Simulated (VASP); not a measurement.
The system is AlFe.

```
Fe Al
1.0
     2.91000    0.00000    0.00000
     0.00000    2.91000    0.00000
     0.00000    0.00000    2.91000
Fe Al
1 1
Direct
  0.50000 0.50000 0.50000
  0.00000 0.00000 0.00000
```

* Program: VASP 6.6.1
* Task: relaxation of cell and atoms
* Functional: PBEsol
* Dispersion: D4
* Potentials or basis: VASP PAW PBE potentials, release 64 (Fe, Al)
* Cutoff: 600 eV
* k mesh: 9 × 9 × 9
* Occupations: fermi-dirac, width 0.05 eV
* Spin: collinear spin, ferromagnetic start
* Starting moments: [3.0, 0.0] μB

At the start: pressure -13.7 GPa; volume 12.32 Å³/atom.

Q: How do energy, volume and symmetry change on relaxing?

A: Over 3 steps the energy falls by 45.9 meV/atom and the volume is 11.34 Å³/atom (-8.0 %); space group Pm-3m (No. 221, to 0.1 Å) before and after; moment 0.58 μB per cell.

The path:
| step | energy change (eV) | largest force (eV/Å) | pressure (GPa) | volume (Å³) |
| --- | --- | --- | --- | --- |
| 1 | 0.0000 | 0.0000 | -13.71 | 24.64 |
| 2 | -0.0143 | 0.0000 | 16.57 | 21.07 |
| 3 | -0.0918 | 0.0000 | -0.11 | 22.68 |

Final structure:
```
Fe Al
1.0
     2.83057    0.00000    0.00000
     0.00000    2.83057    0.00000
     0.00000    0.00000    2.83057
Fe Al
1 1
Direct
  0.50000 0.50000 0.50000
  0.00000 0.00000 0.00000
```

Caveat: the PAW data sets were made with another functional, which shifts forces and pressure a little.

Run time: the PBEsol+D4 cell relaxation behind this (2 atoms in its input) took 20 s of wall time on one MPI rank of Intel Xeon 8481C. Launch command: `mpirun -np 1 vasp_std > vasp.out`. The host was shared with other jobs.
